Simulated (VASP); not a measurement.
KI, 2 atoms in the cell. It takes space group F-43m (No. 216, cubic). Conventional cell: a = 7.932 Å, b = 7.932 Å, c = 7.932 Å, α = 90.00°, β = 90.00°, γ = 90.00°. Within 4.5 Å of K (site symmetry -43m) lie 4 I at 3.43 Å. I (site symmetry -43m) has 4 K at 3.43 Å within 4.5 Å. 

```yaml
Program: VASP 6.6.1
Task: single point
Functional: HSE06
Potentials_or_basis: VASP PAW PBE potentials, release 64 (K_sv, I)
Cutoff: 520 eV
k_mesh: 4 × 4 × 4
Occupations: gaussian, width 0.01 eV
Spin: non-collinear spin, zero start, spin-orbit coupling
Starting_moments: "[[0.0, 0.0, 0.0], [0.0, 0.0, 0.0]] μB"
Dipole_correction: no
Grid_for_exact_exchange_PRECFOCK: Normal
Further_INCAR_settings: ALGO = Normal; EDIFF = 1e-07; NBANDS = 28
Share_of_exact_exchange: 0.25
Screening_parameter: 0.2079 1/Å
```

Potentials or basis: VASP PAW PBE potentials, release 64 (K_sv, I).

The run is started by

```console
$ cat potpaw_PBE.64/K_sv/POTCAR potpaw_PBE.64/I/POTCAR > POTCAR
$ cp INCAR.step1 INCAR
$ mpirun -np 2 vasp_ncl > vasp.out
$ cp INCAR.step2 INCAR
$ mpirun -np 2 vasp_ncl > vasp.out
```

Hardware: 2 MPI ranks on Intel(R) Xeon(R) Platinum 8488C (Sapphire Rapids) (shared host).

**Question.** How long does it take, and how much memory?

**Answer.** Run time: 45 min on 2 MPI ranks on Intel(R) Xeon(R) Platinum 8488C (Sapphire Rapids) (shared host), peak memory 0.7 GiB a rank. Counts: k points 10.
